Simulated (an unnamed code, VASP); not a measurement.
**Two plane-wave programs on AlN**

Contents of INCAR:

```
  PREC = Accurate
  ENCUT = 520
  EDIFF = 1E-6
  ISMEAR = 0
  SIGMA = 0.05
  LREAL = F
  LASPH = T
  NELM = 60
  ALGO = Normal
  ISIF = 2
  LWAVE = F
  LCHARG = F
  IBRION = 2
  NSW = 50
  EDIFFG = -0.01
```

Contents of KPOINTS:

```
Automatic mesh
0
Gamma
  9 9 6
```

Contents of POSCAR:

```
AlN
1.0
    3.0886152983      0.0000000000      0.0000000000
   -1.5443076491      2.6748193108      0.0000000000
    0.0000000000      0.0000000000      4.8115905661
Al N
2 2
Direct
    0.3333333333      0.6666666667      0.0015210172
    0.6666666667      0.3333333333      0.5015210172
    0.3333333333      0.6666666667      0.3834789828
    0.6666666667      0.3333333333      0.8834789828
```

Input for the unnamed code:

```yaml
crystal:
  lattice:
    - [3.0886152983, 0.0, 0.0]
    - [-1.5443076491, 2.6748193108, 0.0]
    - [0.0, 0.0, 4.8115905661]
  atoms:
    - { symbol: Al, position: [0.3333333333, 0.6666666667, 0.0015210172] }
    - { symbol: Al, position: [0.6666666667, 0.3333333333, 0.5015210172] }
    - { symbol: "N", position: [0.3333333333, 0.6666666667, 0.3834789828] }
    - { symbol: "N", position: [0.6666666667, 0.3333333333, 0.8834789828] }
basis:
  ecutwfc: 520.0
kpoints:
  mp_grid: { grid: [9, 9, 6] }
hamiltonian:
  xc: lda
  pseudopotentials: { kind: paw, paw: { folder: soft_1 } }
scf:
  occupations: { method: gaussian, width: 0.05 }
output:
  forces: true
  stress: true
  eigenvalues: true
relax:
  adjacent_minimum: "off"
  f_tol: 0.01
  max_steps: 30
```

Change from the starting cell: engineering shear strain xz +0.0000, normal strain along z -0.0267.

Alike in both runs: task relaxation of the atoms; functional LDA; k mesh 9 × 9 × 6; occupations gaussian, width 0.05 eV; no spin polarisation.

```csv
,VASP,unnamed code
version,VASP 6.6.1,unnamed code
potentials or method,"VASP PAW LDA potentials, release 64 (Al, N), cutoff 520 eV","scalar-relativistic, plane waves, PAW"
valence electrons in the cell,16,16
```

|  | VASP | unnamed code | unnamed code less VASP |
| --- | --- | --- | --- |
| gap on the k mesh at the Fermi level, each at its own relaxed structure (eV) | 4.49 | 4.49 | -0.007 |

LDA's correlation is that of Perdew and Zunger in VASP and of Perdew and Wang (1992) in the unnamed code. The unnamed code's warnings: stress scf threshold loose.

How long it took:

- unnamed code: 9.4 s of wall time on 1 thread of an Intel Xeon Platinum 8259CL (Skylake/Cascade Lake), started by `dft run input.yaml --threads 1 --pin off --max-ram 2048MiB --backend cpu --events-out ev --progress --plain --runs-dir out`.

Each run was timed once on a host shared with other jobs, which can slow it. The unnamed code's time covers its whole relaxation, of 4 steps. The unnamed code was a development build. These times show the scale of the cost.
